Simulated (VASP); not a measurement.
# SiO2 (P3_121) in VASP: single point with LDA

Aim: the single point of SiO2 with LDA.

All numbers are computed with VASP 6.6.1; they aren't measurements. Logs are shortened: lines on timing, memory, paths and dates and some standing lists are left out, and cuts for length are marked.

**1. The cell of the first run**

It takes space group P3_121 (No. 152, trigonal). Conventional cell: a = 4.920 Å, b = 4.920 Å, c = 5.416 Å, α = 90.00°, β = 90.00°, γ = 120.00°. Within 2.1 Å of Si (site symmetry 2) lie 4 O at 1.61 Å. Within 2.1 Å of O (site symmetry 1) lie 2 Si at 1.61 Å.

**2. Single point, LDA (strained cell)**

Input file INCAR:

```
SYSTEM = SiO2
PREC = Accurate
ENCUT = 600
EDIFF = 1E-6
ISMEAR = 0
SIGMA = 0.02
LREAL = .FALSE.
LASPH = .TRUE.
NELM = 120
ALGO = Normal
ISIF = 2
LWAVE = .FALSE.
LCHARG = .FALSE.
GGA = CA
NBANDS = 34
GGA_COMPAT = .FALSE.
```

Input file KPOINTS:

```
Automatic mesh
0
G
  6 6 4
  0 0 0
```

Input file POSCAR:

```
SiO2
1.0
    4.9201418461      0.0000000000      0.0000000000
   -2.4600709231      4.2609678289      0.0000000000
    0.0000000000      0.0000000000      5.4163120527
Si O
3 6
Direct
    0.5300387410      0.0000000000      0.3333333333
    0.0000000000      0.5300387410      0.6666666667
    0.4699612590      0.4699612590      0.0000000000
    0.4135096963      0.1460942584      0.1191748188
    0.8539057416      0.2674154379      0.4525081521
    0.7325845621      0.5864903037      0.7858414855
    0.1460942584      0.4135096963      0.8808251812
    0.2674154379      0.8539057416      0.5474918479
    0.5864903037      0.7325845621      0.2141585145
```

Potentials or basis: VASP PAW LDA potentials, release 64 (Si, O).

Command:

```bash
cat potpaw_LDA.64/Si/POTCAR potpaw_LDA.64/O/POTCAR > POTCAR
mpirun -np 1 vasp_std > vasp.out
```

OUTCAR:

```text
SYSTEM = SiO2
   PREC = Accurate
   ENCUT = 600
   EDIFF = 1E-6
   ISMEAR = 0
   LREAL = .FALSE.
   LASPH = .TRUE.
   NELM = 120
   ISIF = 2
   GGA = CA

 ion  position               nearest neighbor table
   1  0.530  0.000  0.333-   5 1.61   9 1.61   4 1.61   8 1.61   3 3.06   3 3.06   2 3.06   2 3.06

   2  0.000  0.530  0.667-   8 1.61   6 1.61   7 1.61   5 1.61   3 3.06   3 3.06   1 3.06   1 3.06

   3  0.470  0.470  0.000-   4 1.61   7 1.61   9 1.61   6 1.61   1 3.06   1 3.06   2 3.06   2 3.06

   4  0.414  0.146  0.119-   3 1.61   1 1.61
   5  0.854  0.267  0.453-   1 1.61   2 1.61
   6  0.733  0.586  0.786-   2 1.61   3 1.61
   7  0.146  0.414  0.881-   3 1.61   2 1.61
   8  0.267  0.854  0.547-   2 1.61   1 1.61
   9  0.586  0.733  0.214-   1 1.61   3 1.61

  LATTYP: Found a hexagonal cell.
 ALAT       =     4.9201418461
 C/A-ratio  =     1.1008446956

  Lattice vectors:

 A1 = (   4.9201418461,   0.0000000000,   0.0000000000)
 A2 = (  -2.4600709231,   4.2609678289,   0.0000000000)
 A3 = (   0.0000000000,   0.0000000000,   5.4163120527)

Analysis of symmetry for initial positions (statically):
=====================================================================
 Subroutine PRICEL returns:
 Original cell was already a primitive cell.

 Routine SETGRP: Setting up the symmetry group for a
 hexagonal supercell.

 Subroutine GETGRP returns: Found  6 space group operations
 (whereof  2 operations were pure point group operations)
 out of a pool of 24 trial point group operations.

The static configuration has the point symmetry C_2 .
 The point group associated with its full space group is D_3 .

Analysis of symmetry for dynamics (positions and initial velocities):
=====================================================================
 Subroutine PRICEL returns:
 Original cell was already a primitive cell.

 Routine SETGRP: Setting up the symmetry group for a
 hexagonal supercell.

 Subroutine GETGRP returns: Found  6 space group operations
 (whereof  2 operations were pure point group operations)
 out of a pool of 24 trial point group operations.

The dynamic configuration has the point symmetry C_2 .
 The point group associated with its full space group is D_3 .

 Subroutine INISYM returns: Found  6 space group operations
 (whereof  2 operations are pure point group operations),
 and found     1 'primitive' translations

----------------------------------------------------------------------------------------

                                     Primitive cell

  volume of cell :     113.5506

  direct lattice vectors                    reciprocal lattice vectors
     4.920141846  0.000000000  0.000000000     0.203246173  0.117344233  0.000000000
    -2.460070923  4.260967829  0.000000000     0.000000000  0.234688465  0.000000000
     0.000000000  0.000000000  5.416312053     0.000000000  0.000000000  0.184627472

  length of vectors
     4.920141846  4.920141846  5.416312053     0.234688465  0.234688465  0.184627472

  position of ions in fractional coordinates (direct lattice)
     0.530038741  0.000000000  0.333333333
     0.000000000  0.530038741  0.666666667
     0.469961259  0.469961259  0.000000000
     0.413509696  0.146094258  0.119174819
     0.853905742  0.267415438  0.452508152
     0.732584562  0.586490304  0.785841486
     0.146094258  0.413509696  0.880825181
     0.267415438  0.853905742  0.547491848
     0.586490304  0.732584562  0.214158514

  ion indices of the primitive-cell ions
   primitive index   ion index
                 1           1
                 2           2
                 3           3
                 4           4
                 5           5
                 6           6
                 7           7
                 8           8
                 9           9

----------------------------------------------------------------------------------------

 KPOINTS: Automatic mesh

Automatic generation of k-mesh.
 Grid dimensions read from file:
 generate k-points for:    6    6    4

 Generating k-lattice:

  Cartesian coordinates                     Fractional coordinates (reciprocal lattice)
     0.033874362  0.019557372  0.000000000     0.166666667 -0.000000000  0.000000000
     0.000000000  0.039114744  0.000000000     0.000000000  0.166666667  0.000000000
     0.000000000  0.000000000  0.046156868     0.000000000  0.000000000  0.250000000

  Length of vectors
     0.039114744  0.039114744  0.046156868

  Shift w.r.t. Gamma in fractional coordinates (k-lattice)
     0.000000000  0.000000000  0.000000000

 Subroutine IBZKPT returns following result:
 ===========================================

 Found     24 irreducible k-points:

 Following reciprocal coordinates:
            Coordinates               Weight
  0.000000  0.000000  0.000000      1.000000
  0.166667 -0.000000  0.000000      6.000000
  0.333333 -0.000000  0.000000      6.000000
  0.500000 -0.000000  0.000000      3.000000
  0.166667  0.166667  0.000000      6.000000
  0.333333  0.166667  0.000000     12.000000
[... 16 lines left out ...]
  0.333333  0.166667  0.500000     12.000000
  0.333333  0.333333  0.500000      2.000000
   k-points           NKPTS =     24   k-points in BZ     NKDIM =     24   number of bands    NBANDS=     34
   number of dos      NEDOS =    301   number of ions     NIONS =      9
   total plane-waves  NPLWV =  76800
   dimension x,y,z NGX =    40 NGY =   40 NGZ =   48
   dimension x,y,z NGXF=    80 NGYF=   80 NGZF=   96
   ions per type =               3   6
   NGX,Y,Z   is equivalent  to a cutoff of  13.52, 13.52, 14.73 a.u.
   NGXF,Y,Z  is equivalent  to a cutoff of  27.03, 27.03, 29.47 a.u.
 SYSTEM =  SiO2
   PREC   = accura    normal or accurate (medium, high low for compatibility)
   ISTART =      0    job   : 0-new  1-cont  2-samecut
   ICHARG =      2    charge: 1-file 2-atom 10-const
   ISPIN  =      1    spin polarized calculation?
   LNONCOLLINEAR =      F non collinear calculations
   LSORBIT =      F    spin-orbit coupling
   LASPH  =      T    aspherical Exc in radial PAW
   ENCUT  =  600.0 eV  44.10 Ry    6.64 a.u.   9.83  9.83 10.82*2*pi/ulx,y,z
   NELM   =    120;   NELMIN=  2; NELMDL= -5     # of ELM steps
   EDIFF  = 0.1E-05   stopping-criterion for ELM
   LREAL  =      F    real-space projection
   EDIFFG = 0.1E-04   stopping-criterion for IOM
   NSW    =      0    number of steps for IOM
   IBRION =     -1    ionic relax: 0-MD 1-quasi-New 2-CG
   NFREE  =      0    steps in history (QN), initial steepest desc. (CG)
   ISIF   =      2    stress and relaxation
   ISYM   =      2    0-nonsym 1-usesym 2-fastsym
   POTIM  = 0.5000    time-step for ionic-motion
   TEBEG  =    0.0;   TEEND  =   0.0 temperature during run
   PSTRESS=    0.0 pullay stress
   NELECT =      48.0000    total number of electrons
   NUPDOWN=      -1.0000    fix difference up-down
   EMIN   =  10.00;   EMAX   =-10.00  energy-range for DOS
   EFERMI =   0.00;   METHOD = LEGACY
   ISMEAR =     0;   SIGMA  =   0.02  broadening in eV -4-tet -1-fermi 0-gaus
   EFERMI_NEDOS =   21; number of points for ismear=-14 and -15
   IALGO  =     38    algorithm
   IMIX   =      4    mixing-type and parameters
     AMIX     =   0.40;   BMIX     =  1.00
     AMIX_MAG =   1.60;   BMIX_MAG =  1.00
  volume/ion in A,a.u.               =      12.62        85.14
  Fermi-wavevector in a.u.,A,eV,Ry     =   1.228642  2.321797 20.538830  1.509561
  Thomas-Fermi vector in A             =   2.363560
   LORBIT       =      0    0 simple, 1 ext, 2 COOP (PROOUT), +10 PAW based schemes
   GGA     = CA    functional components
   LHFCALC =     F    Hartree Fock is set to
   AEXX    =    0.0000 exact exchange contribution
   IVDW    =     0    specifies the selected vdW correction
   LEPSILON=     F    determine dielectric tensor
   LRPA    =     F    only Hartree local field effects (RPA)
 non-spin polarized calculation
 Gauss-broadening in eV      SIGMA  =   0.02
  energy-cutoff  :      600.00
  volume of cell :      113.55
 maximum number of plane-waves:      3803
 NGX is ok and might be reduce to    40
   NGX = 19   NGY = 19   NGZ = 21

 number of electron      48.0000008 magnetization

 Free energy of the ion-electron system (eV)
  ---------------------------------------------------
  ext. energy  EPLUGINS =         0.00000000
  ---------------------------------------------------
  free energy    TOTEN  =       -77.93061368 eV

  energy without entropy =      -77.93061368  energy(sigma->0) =      -77.93061368

 E-fermi :   0.9659     XC(G=0):  -9.7825

 val. band max:        0.8168462603   @ k =   0.3333   0.3333   0.0000
 cond. band min:       6.5442776066   @ k =   0.0000   0.0000   0.0000
 fundamental gap:      5.7274313463
 Fermi energy:         0.9658673312

 k-point     1 :       0.0000    0.0000    0.0000
  band No.  band energies     occupation
      1     -18.3703      2.00000
      2     -16.7969      2.00000
      3     -16.7969      2.00000
      4     -16.1265      2.00000
      5     -16.0902      2.00000
      6     -16.0902      2.00000
[... 26 lines left out ...]
     33      13.1644      0.00000
     34      13.1653      0.00000

 k-point     2 :       0.1667   -0.0000    0.0000
  band No.  band energies     occupation
      1     -18.2869      2.00000
      2     -16.8925      2.00000
      3     -16.7844      2.00000
      4     -16.1529      2.00000
      5     -16.1082      2.00000
      6     -16.0937      2.00000
[... 26 lines left out ...]
     33      12.9402      0.00000
     34      13.0574      0.00000
[... 775 lines left out ...]
     33      11.8791      0.00000
     34      12.3958      0.00000

 k-point    24 :       0.3333    0.3333    0.5000
  band No.  band energies     occupation
      1     -17.7658      2.00000
      2     -17.1184      2.00000
      3     -17.1184      2.00000
      4     -16.2186      2.00000
      5     -16.1493      2.00000
      6     -16.1493      2.00000
[... 26 lines left out ...]
     33      12.2390      0.00000
     34      12.2738      0.00000

------------------------ aborting loop because EDIFF is reached ----------------------------------------

  FORCE on cell =-STRESS in cart. coord.  units (eV):
  Direction    XX          YY          ZZ          XY          YZ          ZX
  --------------------------------------------------------------------------------------
  -------------------------------------------------------------------------------------
  Total       -0.5445623     -0.5445623     -0.5773634      0.0000000      0.0000000      0.0000000
  in kB       -7.6836681     -7.6836681     -8.1464857      0.0000000      0.0000000      0.0000000
  external PRESSURE =      -7.8379406 kB  Pullay stress =       0.0000000 kB

 VOLUME and BASIS-vectors are now :
 -----------------------------------------------------------------------------
  energy-cutoff  :      600.00
  volume of cell :      113.55
      direct lattice vectors                 reciprocal lattice vectors
     4.920141846  0.000000000  0.000000000     0.203246173  0.117344233  0.000000000
    -2.460070923  4.260967829  0.000000000     0.000000000  0.234688465  0.000000000
     0.000000000  0.000000000  5.416312053     0.000000000  0.000000000  0.184627472

 POSITION                                       TOTAL-FORCE (eV/Angst)
 -----------------------------------------------------------------------------------
      2.60787      0.00000      1.80544         0.017360     -0.000000      0.000000
     -1.30393      2.25848      3.61087        -0.008680      0.015034      0.000000
      1.15614      2.00249      0.00000        -0.008680     -0.015034      0.000000
      1.67512      0.62250      0.64549         0.001867     -0.009604     -0.004754
      3.54348      1.13945      2.45093         0.007384      0.006419     -0.004754
      2.16161      2.49902      4.25636        -0.009251      0.003185     -0.004754
     -0.29846      1.76195      4.77082        -0.009251     -0.003185      0.004754
     -0.78495      3.63846      2.96539         0.001867      0.009604      0.004754
      1.08341      3.12152      1.15995         0.007384     -0.006419      0.004754
 -----------------------------------------------------------------------------------
    total drift:                                0.000001      0.000002     -0.000000

  FREE ENERGIE OF THE ION-ELECTRON SYSTEM (eV)
  ---------------------------------------------------
  free  energy   TOTEN  =       -77.9306136798 eV

  energy  without entropy=      -77.9306136798  energy(sigma->0) =      -77.93061368
```

Run time: 1.8 min. Hardware: 1 thread of Intel Xeon 8481C, shared host; peak memory 0.25 GiB.

What came out:

- Free energy: -77.9306 eV
- Pressure: -0.8 GPa
- Largest force: 0.017 eV/Å
- Band gap on the k mesh: 5.73 eV (least direct gap 6.06 eV)

Forces in eV/Å, atoms in the order of the input:
```
Si   0.017  0.000  0.000
Si  -0.009  0.015  0.000
Si  -0.009 -0.015  0.000
O    0.002 -0.010 -0.005
O    0.007  0.006 -0.005
O   -0.009  0.003 -0.005
O   -0.009 -0.003  0.005
O    0.002  0.010  0.005
O    0.007 -0.006  0.005
```

Caveat: the cell differs from its parent crystal (strained cell). A k mesh can miss the band edges.
